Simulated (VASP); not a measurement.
Runs of VASP 6.6.1 on Rh. The structure is that of space group P6_3/mmc (No. 194), or close to it. The cells are those of the table. This isn't the form of Rh at room conditions, which is fcc.

| spin | cell | smearing | gap on the mesh (eV) | pressure (GPa) |
| --- | --- | --- | --- | --- |
| off | a = 2.690, b = 2.690, c = 8.779 Å, angles 90.0, 90.0, 120.0°, 4 atoms | fermi-dirac 0.1 eV | none | (a) |
| collinear, ferromagnetic start | a = 2.576, b = 2.576, c = 8.414 Å, angles 90.0, 90.0, 120.0°, 4 atoms | fermi-dirac 0.05 eV | none | 51.8 |
| off | a = 2.760, b = 2.760, c = 9.008 Å, angles 90.0, 90.0, 120.0°, 4 atoms | fermi-dirac 0.1 eV | none | -16.7 |
| off | a = 2.726, b = 2.726, c = 8.895 Å, angles 90.0, 90.0, 120.0°, 4 atoms | fermi-dirac 0.1 eV | none | -8.9 |

Alike in all rows: task single point; level r2SCAN; potentials or basis VASP PAW PBE potentials, release 64 (Rh_pv); k mesh 15 × 15 × 4; cutoff (eV) 520.

Question: Fill in the values left out.

Answer: (a) 1.2.

Caveats: the PAW data sets were made with another functional, which shifts forces and pressure a little; the cell stands under tension (at least some runs); the cell stands under pressure (at least some runs).

A k mesh can miss the band edges, and the runs leave out spin-orbit coupling on Rh.

A gap of «none» marks levels without a gap at the run's occupations.

Cost: 4 timed runs behind this (r2SCAN single point; inputs of 4 atoms) needed 15 to 19 min of wall time each, on one MPI rank of Intel Xeon 8259CL or virtual AMD Turin. Launch command: `mpirun -np 1 vasp_std > vasp.out`. The hosts were shared with other jobs, which can slow a run.
